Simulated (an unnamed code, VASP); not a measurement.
# SiO2: VASP beside the unnamed code

```
Si O
1.0
    -2.63423    2.63423    3.72575
     2.63423   -2.63423    3.72575
     2.63423    2.63423   -3.72575
Si O
2 4
Direct
  0.00000 0.00000 0.00000
  0.75000 0.25000 0.50000
  0.37500 0.12653 0.25153
  0.87653 0.62500 0.75153
  0.87347 0.12500 0.24847
  0.87500 0.12347 0.74847
```

Alike in both runs: task single point; functional r2SCAN; k mesh 6 × 6 × 6; occupations gaussian, width 0.02 eV; no spin polarisation.

|  | VASP | unnamed code |
| --- | --- | --- |
| version | VASP 6.6.1 | unnamed code |
| potentials or method | VASP PAW PBE potentials, release 64 (Si, O) | scalar-relativistic, plane waves, PAW |
| plane-wave cutoff (eV) | 520 | 500 |
| valence electrons in the cell | 32 | 32 |

The unnamed code gave:

| Property | Result |
| --- | --- |
| gap on the k mesh at the Fermi level (eV) | 6.00 |
| least direct gap on the mesh (eV) | 6.00 |
| pressure (GPa) | -3.0 |

**Question.** Which values does VASP return?

**Answer.** gap on the k mesh at the Fermi level (eV): 5.99; least direct gap on the mesh (eV): 6.00; pressure (GPa): -3.0.

VASP's potentials were made for PBE, not for r2SCAN.

Run times:

- unnamed code: 27 s of wall time on 1 thread of an Intel Xeon Platinum 8375C (Ice Lake), started by `dft run input.yaml --threads 1 --pin off --max-ram 2560MiB --backend cpu --events-out ev --progress --plain --runs-dir out`.

Each time is that of a single run on a shared host, so it is rough. A time includes anything else that the run computed. The unnamed code was a development build. These times show the scale of the cost.
